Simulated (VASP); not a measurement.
# Hf3SiO8 (Pm-3m) in VASP: single point with PBEsol

Aim: the single point of Hf3SiO8 with PBEsol.

All numbers are computed with VASP 6.6.1; they aren't measurements. Logs are shortened: lines on timing, memory, paths and dates and some standing lists are left out, and cuts for length are marked.

## (1) The cell of the first run

The structure is cubic, space group Pm-3m (No. 221). The conventional cell has a = 4.944 Å, b = 4.944 Å, c = 4.944 Å, α = 90.00°, β = 90.00°, γ = 90.00°. Si (site symmetry m-3m) has 8 O at 2.06 Å within 2.7 Å. O (site symmetry 3m) has 1 Si at 2.06 Å and 3 Hf at 2.17 Å and 6 O at 2.38 to 2.56 Å within 2.7 Å. Hf (site symmetry 4/mmm) has 8 O at 2.17 Å within 2.9 Å.

## (2) Single point, PBEsol

INCAR reads:

```
PREC     = Accurate       # precision mode
ENCUT    = 600            # plane-wave cutoff, eV
EDIFF    = 1E-6           # SCF threshold, eV
ISMEAR   = 0              # smearing method
SIGMA    = 0.1            # smearing width, eV
LREAL    = F              # projectors in reciprocal space
LASPH    = T              # aspherical terms in the spheres
NELM     = 120            # most SCF steps
ALGO     = Normal         # electronic algorithm
ISIF     = 2              # what is computed and relaxed
LWAVE    = F              # write WAVECAR
LCHARG   = T              # write CHGCAR
GGA      = PS             # functional
LELF     = T              # ELF
LVHAR    = T            
NBANDS   = 53             # bands
GGA_COMPAT= F
```

KPOINTS reads:

```
regular mesh
0
Gamma
  12 12 12
```

POSCAR reads:

```
Hf3SiO8
1.0
    4.9440890037      0.0000000000      0.0000000000
    0.0000000000      4.9440890037      0.0000000000
    0.0000000000      0.0000000000      4.9440890037
Si O Hf
1 8 3
Direct
    0.0000000000      0.0000000000      0.0000000000
    0.2409068623      0.2409068623      0.7590931377
    0.2409068623      0.7590931377      0.7590931377
    0.2409068623      0.7590931377      0.2409068623
    0.2409068623      0.2409068623      0.2409068623
    0.7590931377      0.2409068623      0.2409068623
    0.7590931377      0.7590931377      0.2409068623
    0.7590931377      0.7590931377      0.7590931377
    0.7590931377      0.2409068623      0.7590931377
    0.0000000000      0.5000000000      0.5000000000
    0.5000000000      0.0000000000      0.5000000000
    0.5000000000      0.5000000000      0.0000000000
```

Potentials or basis: VASP PAW PBE potentials, release 64 (Si, O, Hf_pv).

On the command line:

```console
cat potpaw_PBE.64/Si/POTCAR potpaw_PBE.64/O/POTCAR potpaw_PBE.64/Hf_pv/POTCAR > POTCAR
mpirun -np 1 vasp_std > vasp.out
```

OUTCAR:

```text
PREC = Accurate
   ENCUT = 600
   EDIFF = 1E-6
   ISMEAR = 0
   LREAL = F
   LASPH = T
   NELM = 120
   ISIF = 2
   GGA = PS

 ion  position               nearest neighbor table
   1  0.000  0.000  0.000-   2 2.06   3 2.06   4 2.06   5 2.06   6 2.06   7 2.06   8 2.06   9 2.06
                            10 3.50  11 3.50  12 3.50  10 3.50  11 3.50  10 3.50  12 3.50  10 3.50
   2  0.241  0.241  0.759-   1 2.06  10 2.17  11 2.17  12 2.17
   3  0.241  0.759  0.759-   1 2.06  10 2.17  11 2.17  12 2.17
   4  0.241  0.759  0.241-   1 2.06  10 2.17  11 2.17  12 2.17
   5  0.241  0.241  0.241-   1 2.06  10 2.17  11 2.17  12 2.17
   6  0.759  0.241  0.241-   1 2.06  10 2.17  11 2.17  12 2.17
   7  0.759  0.759  0.241-   1 2.06  10 2.17  11 2.17  12 2.17
   8  0.759  0.759  0.759-   1 2.06  10 2.17  11 2.17  12 2.17
   9  0.759  0.241  0.759-   1 2.06  10 2.17  11 2.17  12 2.17
  10  0.000  0.500  0.500-   2 2.17   3 2.17   4 2.17   5 2.17   6 2.17   7 2.17   8 2.17   9 2.17
                             1 3.50  11 3.50  12 3.50   1 3.50  12 3.50   1 3.50  11 3.50   1 3.50
  11  0.500  0.000  0.500-   2 2.17   3 2.17   4 2.17   5 2.17   6 2.17   7 2.17   8 2.17   9 2.17
                             1 3.50  10 3.50  12 3.50   1 3.50  12 3.50  10 3.50  12 3.50  12 3.50
  12  0.500  0.500  0.000-   2 2.17   3 2.17   4 2.17   5 2.17   6 2.17   7 2.17   8 2.17   9 2.17
                             1 3.50  10 3.50  11 3.50  10 3.50  11 3.50   1 3.50  11 3.50  11 3.50

  LATTYP: Found a simple cubic cell.
 ALAT       =     4.9440890037

  Lattice vectors:

 A1 = (   4.9440890037,   0.0000000000,   0.0000000000)
 A2 = (   0.0000000000,   4.9440890037,   0.0000000000)
 A3 = (   0.0000000000,   0.0000000000,   4.9440890037)

Analysis of symmetry for initial positions (statically):
=====================================================================
 Subroutine PRICEL returns:
 Original cell was already a primitive cell.

 Routine SETGRP: Setting up the symmetry group for a
 simple cubic supercell.

 Subroutine GETGRP returns: Found 48 space group operations
 (whereof 48 operations were pure point group operations)
 out of a pool of 48 trial point group operations.

The static configuration has the point symmetry O_h .

Analysis of symmetry for dynamics (positions and initial velocities):
=====================================================================
 Subroutine PRICEL returns:
 Original cell was already a primitive cell.

 Routine SETGRP: Setting up the symmetry group for a
 simple cubic supercell.

 Subroutine GETGRP returns: Found 48 space group operations
 (whereof 48 operations were pure point group operations)
 out of a pool of 48 trial point group operations.

The dynamic configuration has the point symmetry O_h .

 Subroutine INISYM returns: Found 48 space group operations
 (whereof 48 operations are pure point group operations),
 and found     1 'primitive' translations

----------------------------------------------------------------------------------------

                                     Primitive cell

  volume of cell :     120.8534

  direct lattice vectors                    reciprocal lattice vectors
     4.944089004  0.000000000  0.000000000     0.202261731  0.000000000  0.000000000
     0.000000000  4.944089004  0.000000000     0.000000000  0.202261731  0.000000000
     0.000000000  0.000000000  4.944089004     0.000000000  0.000000000  0.202261731

  length of vectors
     4.944089004  4.944089004  4.944089004     0.202261731  0.202261731  0.202261731

  position of ions in fractional coordinates (direct lattice)
     0.000000000  0.000000000  0.000000000
     0.240906862  0.240906862  0.759093138
     0.240906862  0.759093138  0.759093138
     0.240906862  0.759093138  0.240906862
     0.240906862  0.240906862  0.240906862
     0.759093138  0.240906862  0.240906862
     0.759093138  0.759093138  0.240906862
     0.759093138  0.759093138  0.759093138
     0.759093138  0.240906862  0.759093138
     0.000000000  0.500000000  0.500000000
     0.500000000  0.000000000  0.500000000
     0.500000000  0.500000000  0.000000000

  ion indices of the primitive-cell ions
   primitive index   ion index
                 1           1
                 2           2
                 3           3
                 4           4
                 5           5
                 6           6
                 7           7
                 8           8
                 9           9
                10          10
                11          11
                12          12

----------------------------------------------------------------------------------------

 KPOINTS: regular mesh

Automatic generation of k-mesh.
 Grid dimensions read from file:
 generate k-points for:   12   12   12

 Generating k-lattice:

  Cartesian coordinates                     Fractional coordinates (reciprocal lattice)
     0.016855144  0.000000000  0.000000000     0.083333333  0.000000000  0.000000000
     0.000000000  0.016855144  0.000000000     0.000000000  0.083333333  0.000000000
     0.000000000  0.000000000  0.016855144     0.000000000  0.000000000  0.083333333

  Length of vectors
     0.016855144  0.016855144  0.016855144

  Shift w.r.t. Gamma in fractional coordinates (k-lattice)
     0.000000000  0.000000000  0.000000000

 Subroutine IBZKPT returns following result:
 ===========================================

 Found     84 irreducible k-points:

 Following reciprocal coordinates:
            Coordinates               Weight
  0.000000  0.000000  0.000000      1.000000
  0.083333  0.000000  0.000000      6.000000
  0.166667  0.000000  0.000000      6.000000
  0.250000  0.000000  0.000000      6.000000
  0.333333  0.000000  0.000000      6.000000
  0.416667  0.000000  0.000000      6.000000
[... 16 lines left out ...]
  0.333333  0.333333  0.000000     12.000000
  0.416667  0.333333  0.000000     24.000000
 [... further k-points ...]
   k-points           NKPTS =     84   k-points in BZ     NKDIM =     84   number of bands    NBANDS=     53
   number of dos      NEDOS =    301   number of ions     NIONS =     12
   total plane-waves  NPLWV =  64000
   dimension x,y,z NGX =    40 NGY =   40 NGZ =   40
   dimension x,y,z NGXF=    80 NGYF=   80 NGZF=   80
   ions per type =               1   8   3
   NGX,Y,Z   is equivalent  to a cutoff of  13.45, 13.45, 13.45 a.u.
   NGXF,Y,Z  is equivalent  to a cutoff of  26.90, 26.90, 26.90 a.u.
 SYSTEM =  unknown system
   PREC   = accura    normal or accurate (medium, high low for compatibility)
   ISTART =      0    job   : 0-new  1-cont  2-samecut
   ICHARG =      2    charge: 1-file 2-atom 10-const
   ISPIN  =      1    spin polarized calculation?
   LNONCOLLINEAR =      F non collinear calculations
   LSORBIT =      F    spin-orbit coupling
   LASPH  =      T    aspherical Exc in radial PAW
   ENCUT  =  600.0 eV  44.10 Ry    6.64 a.u.   9.87  9.87  9.87*2*pi/ulx,y,z
   NELM   =    120;   NELMIN=  2; NELMDL= -5     # of ELM steps
   EDIFF  = 0.1E-05   stopping-criterion for ELM
   LREAL  =      F    real-space projection
   EDIFFG = 0.1E-04   stopping-criterion for IOM
   NSW    =      0    number of steps for IOM
   IBRION =     -1    ionic relax: 0-MD 1-quasi-New 2-CG
   NFREE  =      0    steps in history (QN), initial steepest desc. (CG)
   ISIF   =      2    stress and relaxation
   ISYM   =      2    0-nonsym 1-usesym 2-fastsym
   POTIM  = 0.5000    time-step for ionic-motion
   TEBEG  =    0.0;   TEEND  =   0.0 temperature during run
   PSTRESS=    0.0 pullay stress
   NELECT =      82.0000    total number of electrons
   NUPDOWN=      -1.0000    fix difference up-down
   EMIN   =  10.00;   EMAX   =-10.00  energy-range for DOS
   EFERMI =   0.00;   METHOD = LEGACY
   ISMEAR =     0;   SIGMA  =   0.10  broadening in eV -4-tet -1-fermi 0-gaus
   EFERMI_NEDOS =   21; number of points for ismear=-14 and -15
   IALGO  =     38    algorithm
   IMIX   =      4    mixing-type and parameters
     AMIX     =   0.40;   BMIX     =  1.00
     AMIX_MAG =   1.60;   BMIX_MAG =  1.00
  volume/ion in A,a.u.               =      10.07        67.96
  Fermi-wavevector in a.u.,A,eV,Ry     =   1.438555  2.718475 28.156451  2.069441
  Thomas-Fermi vector in A             =   2.557509
   LORBIT       =      0    0 simple, 1 ext, 2 COOP (PROOUT), +10 PAW based schemes
   GGA     = PS    functional components
   LHFCALC =     F    Hartree Fock is set to
   AEXX    =    0.0000 exact exchange contribution
   IVDW    =     0    specifies the selected vdW correction
   LEPSILON=     F    determine dielectric tensor
   LRPA    =     F    only Hartree local field effects (RPA)
 non-spin polarized calculation
 Gauss-broadening in eV      SIGMA  =   0.10
  energy-cutoff  :      600.00
  volume of cell :      120.85
 maximum number of plane-waves:      4076
 NGX is ok and might be reduce to    40
   NGX = 19   NGY = 19   NGZ = 19

 number of electron      82.0000001 magnetization

 Free energy of the ion-electron system (eV)
  ---------------------------------------------------
  ext. energy  EPLUGINS =         0.00000000
  ---------------------------------------------------
  free energy    TOTEN  =      -114.90591362 eV

  energy without entropy =     -114.90296636  energy(sigma->0) =     -114.90443999

 E-fermi :   5.1887     XC(G=0): -12.2330

 val. band max:        5.1878731313   @ k =   0.0833   0.0833   0.0833
 cond. band min:       5.2044569736   @ k =   0.0833   0.0000   0.0000
 fundamental gap:      0.0165838422
 Fermi energy:         5.1887318460

 k-point     1 :       0.0000    0.0000    0.0000
  band No.  band energies     occupation
      1     -24.9272      2.00000
      2     -24.9272      2.00000
      3     -24.9272      2.00000
      4     -24.5440      2.00000
      5     -24.5440      2.00000
      6     -24.5440      2.00000
[... 45 lines left out ...]
     52      12.9582      0.00000
     53      13.3013      0.00000
[... 1286 lines left out ...]
     52      13.0445      0.00000
     53      13.3161      0.00000

 [... further k-points ...]
[... 5 lines left out ...]
  --------------------------------------------------------------------------------------
  -------------------------------------------------------------------------------------
  Total       -2.4287302     -2.4287302     -2.4287302      0.0000000      0.0000000      0.0000000
  in kB      -32.1981571    -32.1981571    -32.1981571      0.0000000      0.0000000      0.0000000
  external PRESSURE =     -32.1981571 kB  Pullay stress =       0.0000000 kB

 VOLUME and BASIS-vectors are now :
 -----------------------------------------------------------------------------
  energy-cutoff  :      600.00
  volume of cell :      120.85
      direct lattice vectors                 reciprocal lattice vectors
     4.944089004  0.000000000  0.000000000     0.202261731  0.000000000  0.000000000
     0.000000000  4.944089004  0.000000000     0.000000000  0.202261731  0.000000000
     0.000000000  0.000000000  4.944089004     0.000000000  0.000000000  0.202261731

 POSITION                                       TOTAL-FORCE (eV/Angst)
 -----------------------------------------------------------------------------------
      0.00000      0.00000      0.00000         0.000000     -0.000000      0.000000
      1.19106      1.19106      3.75302         0.083941      0.083941     -0.083941
      1.19106      3.75302      3.75302         0.083941     -0.083941     -0.083941
      1.19106      3.75302      1.19106         0.083941     -0.083941      0.083941
      1.19106      1.19106      1.19106         0.083941      0.083941      0.083941
      3.75302      1.19106      1.19106        -0.083941      0.083941      0.083941
      3.75302      3.75302      1.19106        -0.083941     -0.083941      0.083941
      3.75302      3.75302      3.75302        -0.083941     -0.083941     -0.083941
      3.75302      1.19106      3.75302        -0.083941      0.083941     -0.083941
      0.00000      2.47204      2.47204         0.000000     -0.000000      0.000000
      2.47204      0.00000      2.47204         0.000000     -0.000000      0.000000
      2.47204      2.47204      0.00000         0.000000     -0.000000      0.000000
 -----------------------------------------------------------------------------------
    total drift:                                0.000000     -0.000000     -0.000000

  FREE ENERGIE OF THE ION-ELECTRON SYSTEM (eV)
  ---------------------------------------------------
  free  energy   TOTEN  =      -114.9059136155 eV

  energy  without entropy=     -114.9029663550  energy(sigma->0) =     -114.90443999
```

Run time: 15 min. Hardware: 1 thread of Intel Xeon 8259CL, shared host; peak memory 0.6 GiB.

What came out:

| Quantity | Value |
| --- | --- |
| Free energy | -114.9059 eV |
| Pressure | -3.2 GPa |
| Largest force | 0.145 eV/Å |
| Band gap on the k mesh | zero (bands 41 and 42 overlap by 0.05 eV) |

Forces in eV/Å, atoms in the order of the input:
```
Si   0.000  0.000  0.000
O    0.084  0.084 -0.084
O    0.084 -0.084 -0.084
O    0.084 -0.084  0.084
O    0.084  0.084  0.084
O   -0.084  0.084  0.084
O   -0.084 -0.084  0.084
O   -0.084 -0.084 -0.084
O   -0.084  0.084 -0.084
Hf   0.000  0.000  0.000
Hf   0.000  0.000  0.000
Hf   0.000  0.000  0.000
```

Caveat: the cell stands under tension; the PAW data sets were made with another functional, which shifts forces and pressure a little; spin-orbit coupling is left out, which moves the levels of the heavy elements.
